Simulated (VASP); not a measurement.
# SiC (P6_3mc) in VASP: settings compared

SiC is run at these levels: HSE06, PBEsol+D3(BJ), BLYP+D3(BJ); tasks: single point, relaxation of cell and atoms.

Everything below comes from runs of VASP 6.6.1. Logs are shortened: lines on timing, memory, paths and dates and some standing lists are left out, and cuts for length are marked.

**1. The cell of the first run**

It takes space group P6_3mc (No. 186, hexagonal). Conventional cell: a = 3.095 Å, b = 3.095 Å, c = 15.170 Å, α = 90.00°, β = 90.00°, γ = 120.00°. Si (site symmetry 3m) has 4 C at 1.90 Å within 2.5 Å. Si (site symmetry 3m) has 4 C at 1.90 Å within 2.5 Å. Within 2.5 Å of Si (site symmetry 3m) lie 4 C at 1.90 Å. Within 2.5 Å of C (site symmetry 3m) lie 4 Si at 1.90 Å. C (site symmetry 3m) has 4 Si at 1.90 Å within 2.5 Å. C (site symmetry 3m) has 4 Si at 1.90 Å within 2.5 Å.

**2. Single point, HSE06**

POSCAR

```
SiC
1.0
    3.0950000000      0.0000000000      0.0000000000
   -1.5475000000      2.6803486247      0.0000000000
    0.0000000000      0.0000000000     15.1700000000
Si C
6 6
Direct
    0.6666666667      0.3333333333      0.4583000000
    0.3333333333      0.6666666667      0.9583000000
    0.6666666667      0.3333333333      0.7917000000
    0.3333333333      0.6666666667      0.2917000000
    0.0000000000      0.0000000000      0.6250000000
    0.0000000000      0.0000000000      0.1250000000
    0.6666666667      0.3333333333      0.3333000000
    0.3333333333      0.6666666667      0.8333000000
    0.6666666667      0.3333333333      0.6667000000
    0.3333333333      0.6666666667      0.1667000000
    0.0000000000      0.0000000000      0.5000000000
    0.0000000000      0.0000000000      0.0000000000
```

INCAR.step1

```
  PREC = Accurate
  ENCUT = 520
  EDIFF = 1E-5
  ISMEAR = 0
  SIGMA = 0.01
  LREAL = F
  LASPH = T
  NELM = 100
  ALGO = Normal
  ISIF = 2
  LWAVE = T
  LCHARG = F
  GGA = PE
  NBANDS = 36
  KPAR = 4
```

INCAR.step2

```
  PREC = Accurate
  ENCUT = 520
  EDIFF = 1E-7
  ISMEAR = 0
  SIGMA = 0.01
  LREAL = F
  LASPH = T
  NELM = 100
  ALGO = Normal
  ISIF = 2
  LWAVE = F
  LCHARG = F
  GGA = PE
  LHFCALC = T
  HFSCREEN = 0.2079
  PRECFOCK = Fast
  ISTART = 1
  NBANDS = 36
  KPAR = 4
```

KPOINTS

```
Automatic mesh
0
Gamma
  6 6 2
```

Potentials or basis: VASP PAW PBE potentials, release 64 (Si, C).

Started as:

```console
cat potpaw_PBE.64/Si/POTCAR potpaw_PBE.64/C/POTCAR > POTCAR
cp INCAR.step1 INCAR
mpirun -np 4 vasp_std > vasp.out
cp INCAR.step2 INCAR
mpirun -np 4 vasp_std > vasp.out
```

OUTCAR:

```text
PREC = Accurate
   ENCUT = 520
   EDIFF = 1E-7
   ISMEAR = 0
   LREAL = F
   LASPH = T
   NELM = 100
   ISIF = 2
   GGA = PE
   LHFCALC = T
   HFSCREEN = 0.2079
   PRECFOCK = Fast
   ISTART = 1

 ion  position               nearest neighbor table
   1  0.667  0.333  0.458-  11 1.90  11 1.90  11 1.90   7 1.90   4 3.10   4 3.10   4 3.10   5 3.10
                             5 3.10   5 3.10
   2  0.333  0.667  0.958-  12 1.90  12 1.90  12 1.90   8 1.90   3 3.10   3 3.10   3 3.10   6 3.10
                             6 3.10   6 3.10
   3  0.667  0.333  0.792-   8 1.90   8 1.90   8 1.90   9 1.90   2 3.10   2 3.10   2 3.10   5 3.10
                             5 3.10   5 3.10
   4  0.333  0.667  0.292-   7 1.90   7 1.90   7 1.90  10 1.90   1 3.10   1 3.10   1 3.10   6 3.10
                             6 3.10   6 3.10
   5  0.000  0.000  0.625-   9 1.90   9 1.90   9 1.90  11 1.90   3 3.10   1 3.10   3 3.10   1 3.10
                             1 3.10   3 3.10
   6  0.000  0.000  0.125-  10 1.90  10 1.90  10 1.90  12 1.90   4 3.10   2 3.10   2 3.10   4 3.10
                             4 3.10   2 3.10
   7  0.667  0.333  0.333-   4 1.90   4 1.90   4 1.90   1 1.90
   8  0.333  0.667  0.833-   3 1.90   3 1.90   3 1.90   2 1.90
   9  0.667  0.333  0.667-   5 1.90   5 1.90   5 1.90   3 1.90
  10  0.333  0.667  0.167-   6 1.90   6 1.90   6 1.90   4 1.90
  11  0.000  0.000  0.500-   1 1.90   1 1.90   1 1.90   5 1.90
  12  0.000  0.000  0.000-   2 1.90   2 1.90   2 1.90   6 1.90

  LATTYP: Found a hexagonal cell.
 ALAT       =     3.0950000000
 C/A-ratio  =     4.9014539580

  Lattice vectors:

 A1 = (   3.0950000000,   0.0000000000,   0.0000000000)
 A2 = (  -1.5475000000,   2.6803486247,   0.0000000000)
 A3 = (   0.0000000000,   0.0000000000,  15.1700000000)

Analysis of symmetry for initial positions (statically):
=====================================================================
 Subroutine PRICEL returns:
 Original cell was already a primitive cell.

 Routine SETGRP: Setting up the symmetry group for a
 hexagonal supercell.

 Subroutine GETGRP returns: Found 12 space group operations
 (whereof  6 operations were pure point group operations)
 out of a pool of 24 trial point group operations.

The static configuration has the point symmetry C_3v.
 The point group associated with its full space group is C_6v.

Analysis of symmetry for dynamics (positions and initial velocities):
=====================================================================
 Subroutine PRICEL returns:
 Original cell was already a primitive cell.

 Routine SETGRP: Setting up the symmetry group for a
 hexagonal supercell.

 Subroutine GETGRP returns: Found 12 space group operations
 (whereof  6 operations were pure point group operations)
 out of a pool of 24 trial point group operations.

The dynamic configuration has the point symmetry C_3v.
 The point group associated with its full space group is C_6v.

 Subroutine INISYM returns: Found 12 space group operations
 (whereof  6 operations are pure point group operations),
 and found     1 'primitive' translations

----------------------------------------------------------------------------------------

                                     Primitive cell

  volume of cell :     125.8455

  direct lattice vectors                    reciprocal lattice vectors
     3.095000000  0.000000000  0.000000000     0.323101777  0.186542898  0.000000000
    -1.547500000  2.680348625  0.000000000     0.000000000  0.373085796  0.000000000
     0.000000000  0.000000000 15.170000000     0.000000000  0.000000000  0.065919578

  length of vectors
     3.095000000  3.095000000 15.170000000     0.373085796  0.373085796  0.065919578

  position of ions in fractional coordinates (direct lattice)
     0.666666667  0.333333333  0.458300000
     0.333333333  0.666666667  0.958300000
     0.666666667  0.333333333  0.791700000
     0.333333333  0.666666667  0.291700000
     0.000000000  0.000000000  0.625000000
[... 40 lines left out ...]

  Shift w.r.t. Gamma in fractional coordinates (k-lattice)
     0.000000000  0.000000000  0.000000000

 Subroutine IBZKPT returns following result:
 ===========================================

 Found     14 irreducible k-points:

 Following reciprocal coordinates:
            Coordinates               Weight
  0.000000  0.000000  0.000000      1.000000
  0.166667  0.000000  0.000000      6.000000
  0.333333  0.000000  0.000000      6.000000
  0.500000  0.000000  0.000000      3.000000
  0.166667  0.166667  0.000000      6.000000
  0.333333  0.166667  0.000000     12.000000
  0.333333  0.333333  0.000000      2.000000
  0.000000  0.000000  0.500000      1.000000
  0.166667  0.000000  0.500000      6.000000
  0.333333  0.000000  0.500000      6.000000
  0.500000  0.000000  0.500000      3.000000
  0.166667  0.166667  0.500000      6.000000
  0.333333  0.166667  0.500000     12.000000
  0.333333  0.333333  0.500000      2.000000
   k-points           NKPTS =     14   k-points in BZ     NKDIM =     72   number of bands    NBANDS=     36
   number of dos      NEDOS =    301   number of ions     NIONS =     12
   total plane-waves  NPLWV =  69120
   dimension x,y,z NGX =    24 NGY =   24 NGZ =  120
   dimension x,y,z NGXF=    48 NGYF=   48 NGZF=  240
   ions per type =               6   6
   NGX,Y,Z   is equivalent  to a cutoff of  12.89, 12.89, 13.15 a.u.
   NGXF,Y,Z  is equivalent  to a cutoff of  25.78, 25.78, 26.30 a.u.
 SYSTEM =  unknown system
   PREC   = accura    normal or accurate (medium, high low for compatibility)
   ISTART =      1    job   : 0-new  1-cont  2-samecut
   ICHARG =      0    charge: 1-file 2-atom 10-const
   ISPIN  =      1    spin polarized calculation?
   LNONCOLLINEAR =      F non collinear calculations
   LSORBIT =      F    spin-orbit coupling
   LASPH  =      T    aspherical Exc in radial PAW
   ENCUT  =  520.0 eV  38.22 Ry    6.18 a.u.   5.75  5.75 28.21*2*pi/ulx,y,z
   NELM   =    100;   NELMIN=  2; NELMDL=  0     # of ELM steps
   EDIFF  = 0.1E-06   stopping-criterion for ELM
   LREAL  =      F    real-space projection
   EDIFFG = 0.1E-05   stopping-criterion for IOM
   NSW    =      0    number of steps for IOM
   IBRION =     -1    ionic relax: 0-MD 1-quasi-New 2-CG
   NFREE  =      0    steps in history (QN), initial steepest desc. (CG)
   ISIF   =      2    stress and relaxation
   ISYM   =      3    0-nonsym 1-usesym 2-fastsym
   POTIM  = 0.5000    time-step for ionic-motion
   TEBEG  =    0.0;   TEEND  =   0.0 temperature during run
   PSTRESS=    0.0 pullay stress
   NELECT =      48.0000    total number of electrons
   NUPDOWN=      -1.0000    fix difference up-down
   EMIN   =  10.00;   EMAX   =-10.00  energy-range for DOS
   EFERMI =   0.00;   METHOD = LEGACY
   ISMEAR =     0;   SIGMA  =   0.01  broadening in eV -4-tet -1-fermi 0-gaus
   EFERMI_NEDOS =   21; number of points for ismear=-14 and -15
   IALGO  =     38    algorithm
   IMIX   =      1    mixing-type and parameters
     AMIX     =   0.40;   BMIX     =  1.00
     AMIX_MAG =   1.60;   BMIX_MAG =  1.00
  volume/ion in A,a.u.               =      10.49        70.77
  Fermi-wavevector in a.u.,A,eV,Ry     =   1.187252  2.243580 19.178312  1.409566
  Thomas-Fermi vector in A             =   2.323407
   LORBIT       =      0    0 simple, 1 ext, 2 COOP (PROOUT), +10 PAW based schemes
   GGA     = PE    functional components
   LHFCALC =     T    Hartree Fock is set to
   PRECFOCK=fast      Normal, Fast or Accurate (Low or Medium for compatibility)
   ENCUT4O =  -1.0   cutoff for four orbital integrals eV
   NKREDX  =     1    reduce k-point grid by
   NKREDY  =     1    reduce k-point grid by
   NKREDZ  =     1    reduce k-point grid by
   AEXX    =    0.2500 exact exchange contribution
   HFSCREEN=    0.2079 screening length (either q_TF or 0.3 A-1)
   HFSCREENC=   0.2079 screening length for correlation (either q_TF or 0.3 A-1)
   ENCUTFOCK=  -1.0 apply spherical cutoff to Coloumb kernel
   IVDW    =     0    specifies the selected vdW correction
   LEPSILON=     F    determine dielectric tensor
   LRPA    =     F    only Hartree local field effects (RPA)
 non-spin polarized calculation
 Gauss-broadening in eV      SIGMA  =   0.01
  energy-cutoff  :      520.00
  volume of cell :      125.85
 maximum number of plane-waves:      3436
 NGX is ok and might be reduce to    24

 number of electron      48.0000002 magnetization

 Free energy of the ion-electron system (eV)
  ---------------------------------------------------
  ext. energy  EPLUGINS =         0.00000000
  ---------------------------------------------------
  free energy    TOTEN  =      -104.48952077 eV

  energy without entropy =     -104.48952077  energy(sigma->0) =     -104.48952077

 E-fermi :   7.5101     XC(G=0):  -9.3092

 val. band max:        7.4027191229   @ k =   0.0000   0.0000   0.0000
 cond. band min:      10.3141942015   @ k =   0.5000   0.0000   0.0000
 fundamental gap:      2.9114750786
 Fermi energy:         7.5100976950

 k-point     1 :       0.0000    0.0000    0.0000
  band No.  band energies     occupation
      1      -9.5358      2.00000
      2      -8.9771      2.00000
      3      -8.9326      2.00000
      4      -7.3305      2.00000
      5      -7.2983      2.00000
      6      -5.7275      2.00000
[... 535 lines left out ...]
     35      18.0354      0.00000
     36      18.0354      0.00000

------------------------ aborting loop because EDIFF is reached ----------------------------------------

  FORCE on cell =-STRESS in cart. coord.  units (eV):
  Direction    XX          YY          ZZ          XY          YZ          ZX
  --------------------------------------------------------------------------------------
  -------------------------------------------------------------------------------------
  Total       -3.9487395     -3.9487395     -3.4611065      0.0000000      0.0000000      0.0000000
  in kB      -50.2726237    -50.2726237    -44.0644164      0.0000000      0.0000000      0.0000000
  external PRESSURE =     -48.2032212 kB  Pullay stress =       0.0000000 kB

 VOLUME and BASIS-vectors are now :
 -----------------------------------------------------------------------------
  energy-cutoff  :      520.00
  volume of cell :      125.85
      direct lattice vectors                 reciprocal lattice vectors
     3.095000000  0.000000000  0.000000000     0.323101777  0.186542898  0.000000000
    -1.547500000  2.680348625  0.000000000     0.000000000  0.373085796  0.000000000
     0.000000000  0.000000000 15.170000000     0.000000000  0.000000000  0.065919578

 POSITION                                       TOTAL-FORCE (eV/Angst)
 -----------------------------------------------------------------------------------
      1.54750      0.89345      6.95241        -0.000000     -0.000000      0.072831
     -0.00000      1.78690     14.53741        -0.000000     -0.000000      0.072831
      1.54750      0.89345     12.01009        -0.000000      0.000000      0.026634
     -0.00000      1.78690      4.42509         0.000000     -0.000000      0.026634
      0.00000      0.00000      9.48125         0.000000     -0.000000      0.048902
      0.00000      0.00000      1.89625        -0.000000     -0.000000      0.048902
      1.54750      0.89345      5.05616         0.000000      0.000000     -0.019539
     -0.00000      1.78690     12.64116        -0.000000     -0.000000     -0.019539
      1.54750      0.89345     10.11384        -0.000000      0.000000      0.032285
     -0.00000      1.78690      2.52884         0.000000     -0.000000      0.032285
      0.00000      0.00000      7.58500        -0.000000     -0.000000     -0.161112
      0.00000      0.00000      0.00000        -0.000000     -0.000000     -0.161112
 -----------------------------------------------------------------------------------
    total drift:                               -0.000001      0.000000     -0.000488

  FREE ENERGIE OF THE ION-ELECTRON SYSTEM (eV)
  ---------------------------------------------------
  free  energy   TOTEN  =      -104.4895207706 eV

  energy  without entropy=     -104.4895207706  energy(sigma->0) =     -104.48952077
```

Run time: 16 min. Hardware: 4 MPI ranks of Intel Xeon 6975P-C (Granite Rapids), shared host; peak memory 0.39 GiB.

What came out:

```
Free energy            : -104.4895 eV
Pressure               : -4.8 GPa
Largest force          : 0.161 eV/Å
Band gap on the k mesh : 2.91 eV (least direct gap 4.12 eV)
```

Forces on the atoms (eV/Å):
```
Si   0.000  0.000  0.073
Si   0.000  0.000  0.073
Si   0.000  0.000  0.027
Si   0.000  0.000  0.027
Si   0.000  0.000  0.049
Si   0.000  0.000  0.049
C    0.000  0.000 -0.020
C    0.000  0.000 -0.020
C    0.000  0.000  0.032
C    0.000  0.000  0.032
C    0.000  0.000 -0.161
C    0.000  0.000 -0.161
```

Levels at points of the mesh, in eV from the valence-band top:
```
           k point  band 22  band 23  band 24  band 25  band 26  band 27
(0.00, 0.00, 0.00)    -0.05     0.00     0.00     6.21     6.40     6.82
(0.50, 0.00, 0.00)    -1.94    -1.78    -1.21     2.91     3.12     4.17
(0.00, 0.00, 0.50)    -0.10    -0.10    -0.10     6.29     6.29     7.07
(0.50, 0.00, 0.50)    -1.87    -1.43    -1.43     2.97     2.97     4.41
```

Caveat: the cell stands under tension; the PAW data sets were made with another functional, which shifts forces and pressure a little. A k mesh can miss the band edges.

(Continued in part 2 of 2.)
